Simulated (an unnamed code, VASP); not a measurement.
This is a calculation of Mg for VASP 6.6.1.

File INCAR:

```
SYSTEM = Mg
  PREC = Accurate
  ENCUT = 600
  EDIFF = 1E-7
  ISMEAR = -1
  SIGMA = 0.05
  LREAL = .FALSE.
  LASPH = .TRUE.
  NELM = 100
  ALGO = Normal
  ISIF = 3
  LWAVE = .FALSE.
  LCHARG = .FALSE.
  GGA = RP
  IVDW = 12
  IBRION = 2
  NSW = 80
  EDIFFG = -0.005
```

The input KPOINTS:

```
regular mesh
0
G
  10 10 5
  0 0 0
```

File POSCAR:

```
Mg
1.0
    3.2093000000      0.0000000000      0.0000000000
   -1.6046500000      2.7793353284      0.0000000000
    0.0000000000      0.0000000000      5.2103000000
Mg
2
Direct
    0.6666666667      0.3333333333      0.7500000000
    0.3333333333      0.6666666667      0.2500000000
```

Potentials or basis: VASP PAW PBE potentials, release 64 (Mg).

Command:

```console
$ cat potpaw_PBE.64/Mg/POTCAR > POTCAR
$ mpirun -np 1 vasp_std > vasp.out
```

**Question.** Set up the same calculation for the unnamed code. Potentials there: all-electron LAPW, scalar-relativistic.

**Answer.** As run (the cutoff follows the program's own potentials):

The input input.yaml:

```yaml
crystal:
  lattice:
    - [3.2093, 0.0, 0.0]
    - [-1.60465, 2.7793353284, 0.0]
    - [0.0, 0.0, 5.2103]
  atoms:
    - { symbol: Mg, position: [0.6666666667, 0.3333333333, 0.75] }
    - { symbol: Mg, position: [0.3333333333, 0.6666666667, 0.25] }
kpoints:
  mp_grid: { grid: [10, 10, 5] }
scf:
  occupations: { method: fermi_dirac, width: 0.05 }
hamiltonian:
  xc: rpbe
  dispersion: d3bj
  pseudopotentials: { kind: all_electron, lapw: { basis_error: 0.001 } }
output:
  forces: true
  stress: true
relax:
  f_tol: 0.005
  max_steps: 60
  cell: {}
```

Potentials or basis: all-electron LAPW, scalar-relativistic.

The run is started by

```bash
$ dft run input.yaml --threads 1 --pin off --max-ram 3072MiB --backend cpu --events-out ev --progress --plain --runs-dir out
```

Both were run:

|  | VASP | unnamed code | unnamed code less VASP |
| --- | --- | --- | --- |
| relaxed volume (Å³/atom) | 16.78 | 16.78 | +0.005 |
| relaxed cell length with the largest relative difference (Å) | 2.875 | 2.875 | +0.0003 |

VASP's potentials were made for PBE, not for RPBE. The unnamed code ran all-electron here, and VASP with PAW potentials.

Noted on VASP's run: the volume moved by over 15 %. Noted on the unnamed code's run: the volume moved by over 15 %.

How long it took:

|  | VASP | unnamed code |
| --- | --- | --- |
| wall time | not given | 14 s |
| run on | 1 core | 1 thread |
| processor | Intel Xeon Platinum 8488C (Sapphire Rapids) | Arm Neoverse N1 |
| launch command | `mpirun -np 1 vasp_std > vasp.out` | `dft run input.yaml --threads 1 --pin off --max-ram 3072MiB --backend cpu --events-out ev --progress --plain --runs-dir out` |

Each time is that of a single run on a host shared with other jobs, which can slow it. The unnamed code's time covers its whole relaxation, of 7 steps. The unnamed code was a development build.
